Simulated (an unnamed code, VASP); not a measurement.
Two plane-wave programs on BeS

```
CELL_PARAMETERS angstrom
5.42463 0.00000 0.00000
0.00000 3.31377 0.00000
0.00000 0.00000 5.57010
ATOMIC_POSITIONS crystal
Be 0.82107 0.75000 0.40954
Be 0.67893 0.25000 0.90954
Be 0.32107 0.75000 0.09046
Be 0.17893 0.25000 0.59046
S 0.82107 0.25000 0.59046
S 0.67893 0.75000 0.09046
S 0.32107 0.25000 0.90954
S 0.17893 0.75000 0.40954
```

Alike in both runs: task relaxation of cell and atoms; functional PBE; k mesh 4 × 6 × 4; occupations gaussian, width 0.1 eV; no spin polarisation.

```csv
,VASP,unnamed code
version,VASP 6.6.1,unnamed code
potentials or method,"VASP PAW PBE potentials, release 64 (Be, S)","scalar-relativistic, plane waves, PAW"
plane-wave cutoff (eV),600,420
valence electrons in the cell,32,32
```

The unnamed code gave:

```
gap on the k mesh at the Fermi level, each at its own relaxed structure (eV)  : 4.09
relaxed volume (Å³/atom)                                                      : 16.09
relaxed length of the cell vector where the two differ most in proportion (Å) : 6.175
```

Problem. Which values does VASP return?

Solution. gap on the k mesh at the Fermi level, each at its own relaxed structure (eV): 4.11; relaxed volume (Å³/atom): 16.13; relaxed length of the cell vector where the two differ most in proportion (Å): 6.195.

Noted on VASP's run: the volume moved by over 15 %.

Cost of the runs:

- unnamed code: 38 s of wall time on 1 thread of an Arm Neoverse V1, started by `dft run input.yaml --threads 1 --pin off --max-ram 2560MiB --backend cpu --events-out ev --progress --plain --runs-dir out`.

Each run was timed once on a shared host, so it is rough. The unnamed code's time covers its whole relaxation, of 7 steps. The unnamed code was a development build. These times show the scale of the cost.
